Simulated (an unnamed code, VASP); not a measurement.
# Two plane-wave programs on CsInH4

File INCAR:

```
SYSTEM = CsInH4
PREC = Accurate
ENCUT = 600
EDIFF = 1E-6
ISMEAR = 0
SIGMA = 0.1
LREAL = .False.
LASPH = .True.
NELM = 80
ALGO = Normal
ISIF = 3
LWAVE = .False.
LCHARG = .False.
GGA = PE
IBRION = 2
NSW = 90
EDIFFG = -0.04
```

File KPOINTS:

```
regular mesh
0
Gamma
  6 6 4
  0 0 0
```

The input POSCAR:

```
CsInH4
1.0
    3.7394042800      0.0000000000      0.0000000000
    0.0000000000      3.7394042800      0.0000000000
    0.0000000000      0.0000000000      6.2978870700
Cs In H
1 1 4
Direct
    0.5000000000      0.5000000000      0.5000000000
    0.0000000000      0.0000000000      0.0000000000
    0.0000000000      0.0000000000      0.6038380300
    0.5000000000      0.5000000000      0.1051980000
    0.5000000000      0.5000000000      0.8948020000
    0.0000000000      0.0000000000      0.3961619700
```

Input for the unnamed code:

```yaml
crystal:
  lattice:
    - [3.73940428, 0.0, 0.0]
    - [0.0, 3.73940428, 0.0]
    - [0.0, 0.0, 6.29788707]
  atoms:
    - { symbol: Cs, position: [0.5, 0.5, 0.5] }
    - { symbol: In, position: [0.0, 0.0, 0.0] }
    - { symbol: H, position: [0.0, 0.0, 0.60383803] }
    - { symbol: H, position: [0.5, 0.5, 0.105198] }
    - { symbol: H, position: [0.5, 0.5, 0.894802] }
    - { symbol: H, position: [0.0, 0.0, 0.39616197] }
basis:
  ecutwfc: 420
kpoints:
  mp_grid: { grid: [6, 6, 4] }
hamiltonian:
  xc: pbe
scf:
  occupations: { method: gaussian, width: 0.1 }
  lower_state_search: "off"
output:
  forces: true
  stress: true
  eigenvalues: true
relax:
  adjacent_minimum: "off"
  f_tol: 0.04
  max_steps: 70
  cell: { stress_tol: 0.4 }
```

Change from the starting cell: species swapped into the CeDyC4 type (P4/mmm, No. 123).

Alike in both runs: task relaxation of cell and atoms; functional PBE; k mesh 6 × 6 × 4; occupations gaussian, width 0.1 eV; no spin polarisation.

|  | VASP | unnamed code |
| --- | --- | --- |
| version | VASP 6.6.1 | unnamed code |
| potentials or method | VASP PAW PBE potentials, release 64 (Cs_sv, In_d, H), cutoff 600 eV | scalar-relativistic, plane waves, PAW |
| valence electrons in the cell | 26 | 26 |

```tsv
	VASP	unnamed code	unnamed code less VASP
gap on the k mesh at the Fermi level, each at its own relaxed structure (eV)	none	none	-
relaxed volume (Å³/atom)	20.36	19.87	-0.497
relaxed cell length with the largest relative difference (Å)	4.212	4.177	-0.0346
```

A gap of «none» marks a metal or a gap that the smearing closes.

Neither program's run includes spin-orbit coupling. Noted on VASP's run: the volume moved by over 15 %.

Run times:

|  | unnamed code | VASP |
| --- | --- | --- |
| wall time | 41 s | not given |
| run on | 1 thread | 1 core |
| processor | Arm Neoverse V1 | AMD EPYC 7R43 (Zen 3) |
| launch command | `dft run input.yaml --threads 1 --pin off --max-ram 2048MiB --backend cpu --events-out ev --progress --plain --runs-dir out` | `mpirun -np 1 vasp_std > vasp.out` |

Each run was timed once on a host shared with other jobs, which can slow it. The unnamed code's time covers its whole relaxation, of 9 steps. The unnamed code was a development build.
